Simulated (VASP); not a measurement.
# Al3Ga5O12 (P1) in VASP: a series of runs, part 2 of 2

VASP 6.6.1. Earlier steps stand in the parts before.

## Step 3: Single point, PBEsol

File INCAR:

```
PREC     = Accurate       # precision mode
ENCUT    = 520            # plane-wave cutoff, eV
EDIFF    = 1E-6           # SCF threshold, eV
ISMEAR   = -1             # smearing method
SIGMA    = 0.05           # smearing width, eV
LREAL    = Auto         
LASPH    = T              # aspherical terms in the spheres
NELM     = 80             # most SCF steps
ALGO     = Normal         # electronic algorithm
ISIF     = 2              # what is computed and relaxed
LWAVE    = F              # write WAVECAR
LCHARG   = T              # write CHGCAR
GGA      = PS             # functional
LELF     = T              # ELF
LVHAR    = T            
NBANDS   = 670            # bands
LUSENCCL = F
```

File KPOINTS:

```
Automatic mesh
0
Gamma
  1 1 1
  0.5 0.5 0.5
```

File POSCAR:

```
Al3Ga5O12
1.0
   12.1268510615      0.0000000000     -0.0065871446
    0.0000000000     11.9915772714      0.0000000000
   -2.7418737531      0.0000000000     11.1474023574
Al Ga O
24 40 96
Direct
    0.4085520000      0.1233340000      0.1041150000
    0.4099320000      0.3759740000      0.6040340000
    0.4075810000      0.6256110000      0.1008290000
    0.4069020000      0.6259430000      0.6015620000
    0.4081340000      0.8747430000      0.6001500000
    0.1612020000      0.1231040000      0.1598440000
[... 152 lines left out ...]
    0.0021470000      0.8758300000      0.1309970000
    0.0017850000      0.8752030000      0.6305990000
```

Potentials or basis: VASP PAW PBE potentials, release 64 (Al, Ga_d, O).

Command:

```bash
$ cat potpaw_PBE.64/Al/POTCAR potpaw_PBE.64/Ga_d/POTCAR potpaw_PBE.64/O/POTCAR > POTCAR
$ mpirun -np 1 vasp_std > vasp.out
```

OUTCAR:

```text
PREC = Accurate
   ENCUT = 520
   EDIFF = 1E-6
   ISMEAR = -1
   LREAL = Auto
   LASPH = T
   NELM = 80
   ISIF = 2
   GGA = PS

 ion  position               nearest neighbor table
   1  0.409  0.123  0.104- 123 1.77  66 1.77 121 1.77  73 1.80  27 2.96  26 3.03   6 3.21  15 3.29

   2  0.410  0.376  0.604-  67 1.77 126 1.77 124 1.78  76 1.80   4 3.00  25 3.02  17 3.28  19 3.36

   3  0.408  0.626  0.101- 127 1.76 125 1.76  70 1.77  77 1.81  26 3.00  27 3.01  19 3.27
   4  0.407  0.626  0.602- 128 1.77 126 1.77  69 1.78  78 1.81   5 2.98   2 3.00   7 3.22  20 3.26

   5  0.408  0.875  0.600-  71 1.77 128 1.78 122 1.78  80 1.81   4 2.98  25 2.99  20 3.23   9 3.23
                            18 3.25  16 3.30
   6  0.161  0.123  0.160-  89 1.88  91 1.89 153 1.90  73 1.95 107 1.98 105 2.00   8 2.98  29 3.02
                            18 3.02  49 3.06   1 3.21  13 3.30
   7  0.161  0.627  0.661- 158 1.87  94 1.88  96 1.90  78 1.95 112 2.00 110 2.01   9 2.94  30 3.00
                            52 3.02  19 3.03   4 3.22  11 3.26  10 3.35
   8  0.161  0.875  0.160- 159 1.87  89 1.89  95 1.90  79 1.94 105 2.01 111 2.02   6 2.98  31 2.98
                            18 3.01  20 3.01  12 3.30
   9  0.161  0.872  0.659- 160 1.88  90 1.89  96 1.89  80 1.94 106 2.01 112 2.03   7 2.94  28 3.02
                            52 3.04  48 3.06  11 3.23   5 3.23
  10  0.091  0.503  0.895-  84 1.77  93 1.77  86 1.78 110 1.81  12 2.94  35 3.02  19 3.26  24 3.28
                             7 3.35
  11  0.095  0.751  0.401-  87 1.77  85 1.77  96 1.78 111 1.82  32 2.96  36 2.97  20 3.20   9 3.23
                             7 3.26
  12  0.091  0.748  0.897-  88 1.76  86 1.78  95 1.78 112 1.82  10 2.94  33 2.99  24 3.28   8 3.30

  13  0.912  0.248  0.103- 155 1.76 153 1.77 100 1.78 115 1.81  37 2.96  39 3.01   6 3.30
  14  0.908  0.250  0.603- 154 1.76 156 1.77  99 1.77 116 1.81  40 2.99  38 3.00  17 3.25
  15  0.658  0.000  0.159- 143 1.88 137 1.88 121 1.89 113 1.97 151 1.97 145 1.99  43 2.99  46 3.00
                            58 3.06  63 3.07   1 3.29
  16  0.657  0.000  0.658- 144 1.88 138 1.88 122 1.88 114 1.96 152 1.99 146 2.01  47 3.00  17 3.00
                            59 3.06  64 3.09   5 3.30
  17  0.657  0.250  0.658- 140 1.89 138 1.89 124 1.89 116 1.96 146 2.00 148 2.01  45 2.98  16 3.00
                            59 3.06  61 3.08  21 3.25  14 3.25   2 3.28
  18  0.340  0.998  0.341- 129 1.86  65 1.88  71 1.90 105 1.95  79 2.00  73 2.02  20 2.95  49 3.01
                             8 3.01   6 3.02   5 3.25
  19  0.342  0.501  0.839-  68 1.88  70 1.89 134 1.92 110 1.98  76 1.99  78 2.01  52 2.96  50 3.01
                             7 3.03  30 3.04  22 3.25  23 3.26  10 3.26   3 3.27   2 3.36
  20  0.340  0.752  0.342- 135 1.87  69 1.89  71 1.90 111 1.94  79 2.01  77 2.03  18 2.95   8 3.01
                            51 3.02  31 3.06  11 3.20   5 3.23   4 3.26
  21  0.592  0.374  0.399- 131 1.76 133 1.76 140 1.77 147 1.81  53 2.99  55 3.01  17 3.25
  22  0.588  0.377  0.895- 132 1.76 139 1.77 134 1.77 148 1.81  23 2.95  54 3.02  19 3.25
  23  0.590  0.623  0.896- 141 1.76 136 1.76 134 1.78 150 1.80  22 2.95  57 3.01  19 3.26  24 3.26
[... 134 lines left out ...]
 147  0.670  0.373  0.284-  21 1.81  60 2.01  43 2.07  44 2.10
 148  0.670  0.371  0.783-  22 1.81  17 2.01  61 2.04  45 2.08
 149  0.672  0.626  0.280-  55 1.86  62 2.02  46 2.05  44 2.05
 150  0.674  0.624  0.786-  23 1.80  24 1.99  45 2.08  47 2.08
 151  0.670  0.879  0.279-  56 1.87  15 1.97  63 2.04  46 2.08
 152  0.672  0.878  0.779-  57 1.86  16 1.99  64 2.02  47 2.05
 153  0.000  0.129  0.129-  13 1.77  37 1.85   6 1.90
 154  0.994  0.130  0.627-  14 1.76  38 1.84  28 1.94
 155  0.995  0.370  0.127-  13 1.76  39 1.84  29 1.94
 156  0.994  0.370  0.628-  14 1.77  40 1.84  30 1.95
 157  0.999  0.624  0.131-  39 1.83  41 1.83  31 1.92
 158  0.002  0.624  0.630-  40 1.84  42 1.84   7 1.87
 159  0.002  0.876  0.131-  37 1.84  41 1.84   8 1.87
 160  0.002  0.875  0.631-  38 1.84  42 1.84   9 1.88

  LATTYP: Found a simple monoclinic cell.
 ALAT       =    11.4796537838
 B/A-ratio  =     1.0445939832
 C/A-ratio  =     1.0563779256
[... 222 lines left out ...]
   NGXF,Y,Z  is equivalent  to a cutoff of  24.68, 24.95, 26.07 a.u.
 SYSTEM =  unknown system
   PREC   = accura    normal or accurate (medium, high low for compatibility)
   ISTART =      0    job   : 0-new  1-cont  2-samecut
   ICHARG =      2    charge: 1-file 2-atom 10-const
   ISPIN  =      1    spin polarized calculation?
   LNONCOLLINEAR =      F non collinear calculations
   LSORBIT =      F    spin-orbit coupling
   LASPH  =      T    aspherical Exc in radial PAW
   ENCUT  =  520.0 eV  38.22 Ry    6.18 a.u.  22.55 22.30 21.34*2*pi/ulx,y,z
   NELM   =     80;   NELMIN=  2; NELMDL= -5     # of ELM steps
   EDIFF  = 0.1E-05   stopping-criterion for ELM
   LREAL  =      T    real-space projection
   EDIFFG = 0.1E-04   stopping-criterion for IOM
   NSW    =      0    number of steps for IOM
   IBRION =     -1    ionic relax: 0-MD 1-quasi-New 2-CG
   NFREE  =      0    steps in history (QN), initial steepest desc. (CG)
   ISIF   =      2    stress and relaxation
   ISYM   =      2    0-nonsym 1-usesym 2-fastsym
   POTIM  = 0.5000    time-step for ionic-motion
   TEBEG  =    0.0;   TEEND  =   0.0 temperature during run
   PSTRESS=    0.0 pullay stress
   NELECT =    1168.0000    total number of electrons
   NUPDOWN=      -1.0000    fix difference up-down
   EMIN   =  10.00;   EMAX   =-10.00  energy-range for DOS
   EFERMI =   0.00;   METHOD = LEGACY
   ISMEAR =    -1;   SIGMA  =   0.05  broadening in eV -4-tet -1-fermi 0-gaus
   EFERMI_NEDOS =   21; number of points for ismear=-14 and -15
   IALGO  =     38    algorithm
   IMIX   =      4    mixing-type and parameters
     AMIX     =   0.40;   BMIX     =  1.00
     AMIX_MAG =   1.60;   BMIX_MAG =  1.00
  volume/ion in A,a.u.               =      10.13        68.36
  Fermi-wavevector in a.u.,A,eV,Ry     =   1.467717  2.773584 29.309594  2.154194
  Thomas-Fermi vector in A             =   2.583302
   LORBIT       =      0    0 simple, 1 ext, 2 COOP (PROOUT), +10 PAW based schemes
   GGA     = PS    functional components
   LHFCALC =     F    Hartree Fock is set to
   AEXX    =    0.0000 exact exchange contribution
   IVDW    =     0    specifies the selected vdW correction
   LEPSILON=     F    determine dielectric tensor
   LRPA    =     F    only Hartree local field effects (RPA)
 non-spin polarized calculation
  energy-cutoff  :      520.00
  volume of cell :     1620.84
 maximum number of plane-waves:     43620
   NGX = 45   NGY = 45   NGZ = 43

 number of electron    1168.0000050 magnetization

 Free energy of the ion-electron system (eV)
  ---------------------------------------------------
  ext. energy  EPLUGINS =         0.00000000
  ---------------------------------------------------
  free energy    TOTEN  =     -1108.19552297 eV

  energy without entropy =    -1108.19552297  energy(sigma->0) =    -1108.19552297

 E-fermi :   5.4452     XC(G=0): -11.6846

 val. band max:        4.1794671004   @ k =   0.5000   0.5000   0.5000
 cond. band min:       8.6164612560   @ k =   0.5000   0.5000   0.5000
 fundamental gap:      4.4369941556
 Fermi energy:         5.4452218198

 k-point     1 :       0.5000    0.5000    0.5000
  band No.  band energies     occupation
      1     -14.4549      2.00000
      2     -14.4476      2.00000
      3     -14.4277      2.00000
      4     -14.4125      2.00000
      5     -14.3558      2.00000
      6     -14.3300      2.00000
[... 588 lines left out ...]
    595      10.2140      0.00000
    596      10.2802      0.00000
 [bands above 596 left out]

------------------------ aborting loop because EDIFF is reached ----------------------------------------

  FORCE on cell =-STRESS in cart. coord.  units (eV):
  Direction    XX          YY          ZZ          XY          YZ          ZX
  --------------------------------------------------------------------------------------
  -------------------------------------------------------------------------------------
  Total        1.8850611      3.3912353      2.7350861      0.3540790      0.2688446      1.5807480
  in kB        1.8633568      3.3521890      2.7035946      0.3500022      0.2657491      1.5625475
  external PRESSURE =       2.6397135 kB  Pullay stress =       0.0000000 kB

 VOLUME and BASIS-vectors are now :
 -----------------------------------------------------------------------------
  energy-cutoff  :      520.00
  volume of cell :     1620.84
      direct lattice vectors                 reciprocal lattice vectors
    12.126851062  0.000000000 -0.006587145     0.082472657 -0.000000000  0.020285409
     0.000000000 11.991577271  0.000000000    -0.000000000  0.083391866 -0.000000000
    -2.741873753  0.000000000 11.147402357     0.000048734 -0.000000000  0.089718985

 POSITION                                       TOTAL-FORCE (eV/Angst)
 -----------------------------------------------------------------------------------
      4.66898      1.47897      1.15792        -0.010683      0.000220      0.013136
      3.31500      4.50852      6.73071        -0.010732     -0.004815      0.014605
      4.66621      7.50206      1.12130        -0.016188     -0.001538      0.007157
      3.28503      7.50604      6.70317        -0.009960     -0.003178      0.010936
      3.30384     10.48955      6.68743        -0.011913      0.006475      0.011300
      1.51660      1.47621      1.78078         0.001824     -0.002914      0.001393
[... 152 lines left out ...]
     -0.33314     10.50258      1.46026         0.012080      0.000300      0.003978
     -1.70738     10.49506      7.02953         0.012137      0.001891      0.003384
 -----------------------------------------------------------------------------------
    total drift:                               -0.017919      0.005613     -0.018903

  FREE ENERGIE OF THE ION-ELECTRON SYSTEM (eV)
  ---------------------------------------------------
  free  energy   TOTEN  =     -1108.1955229738 eV

  energy  without entropy=    -1108.1955229738  energy(sigma->0) =    -1108.19552297
```

Wall time 6.5 min (1 × NVIDIA H100 80GB with 1 thread of AMD EPYC 7R13 (Zen 3), shared host); peak memory 2.4 GiB.

Results:

```
Free energy            : -1108.1955 eV
Pressure               : 0.3 GPa
Largest force          : 0.031 eV/Å
Band gap on the k mesh : 4.44 eV
```

Levels at points of the mesh, in eV from the valence-band top:
| k point | band 582 | band 583 | band 584 | band 585 | band 586 | band 587 |
| --- | --- | --- | --- | --- | --- | --- |
| (0.50, 0.50, 0.50) | -0.06 | -0.05 | 0.00 | 4.44 | 4.49 | 4.55 |

Caveat: the k points lie up to 0.56 Å⁻¹ apart; the PAW data sets were made with another functional, which shifts forces and pressure a little; a shifted mesh leaves out Γ, where band edges can lie.
